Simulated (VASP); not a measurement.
Set up this calculation in VASP 6.6.1, as the native input.

```
Task                   : single point
Functional             : PBE
Potentials or basis    : VASP PAW PBE potentials, release 64 (Pt, Se)
Cutoff                 : 500 eV
k mesh                 : 8 × 8 × 5
Occupations            : gaussian, width 0.019 eV
Spin                   : no spin polarisation
Dipole correction      : no
Further INCAR settings : ALGO = Normal; EDIFF = 1e-06; NBANDS = 18
```

The structure of PtSe2 lies in POSCAR:

```
PtSe2
1.0
    3.7240000000      0.0000000000      0.0000000000
   -1.8620000000      3.2250786037      0.0000000000
    0.0000000000      0.0000000000      5.0620000000
Pt Se
1 2
Direct
    0.0000000000      0.0000000000      0.0000000000
    0.6666666667      0.3333333333      0.7500000000
    0.3333333333      0.6666666667      0.2500000000
```

The input as run:

INCAR

```
PREC = Accurate
ENCUT = 500
EDIFF = 1E-6
ISMEAR = 0
SIGMA = 0.019000000000000003
LREAL = False
LASPH = True
NELM = 120
ALGO = Normal
ISIF = 2
LWAVE = False
LCHARG = True
GGA = PE
LELF = True
LVHAR = True
NBANDS = 18
GGA_COMPAT = False
```

KPOINTS

```
regular mesh
0
Gamma
  8 8 5
```

Potentials or basis: VASP PAW PBE potentials, release 64 (Pt, Se).

Command:

```console
$ cat potpaw_PBE.64/Pt/POTCAR potpaw_PBE.64/Se/POTCAR > POTCAR
$ mpirun -np 1 vasp_std > vasp.out
```

It gave:

| Quantity | Value |
| --- | --- |
| Pressure | 7.3 GPa |
| Largest force | 0.575 eV/Å |
| Band gap on the k mesh | zero (bands 11 and 12 overlap by 0.30 eV) |

Caveat: the cell stands under pressure; spin-orbit coupling is left out, which moves the levels of the heavy elements.

It took 35 s on 1 thread of AMD EPYC 7R43 64-Core Processor (Zen 3), on a shared host, peak memory 0.16 GiB.
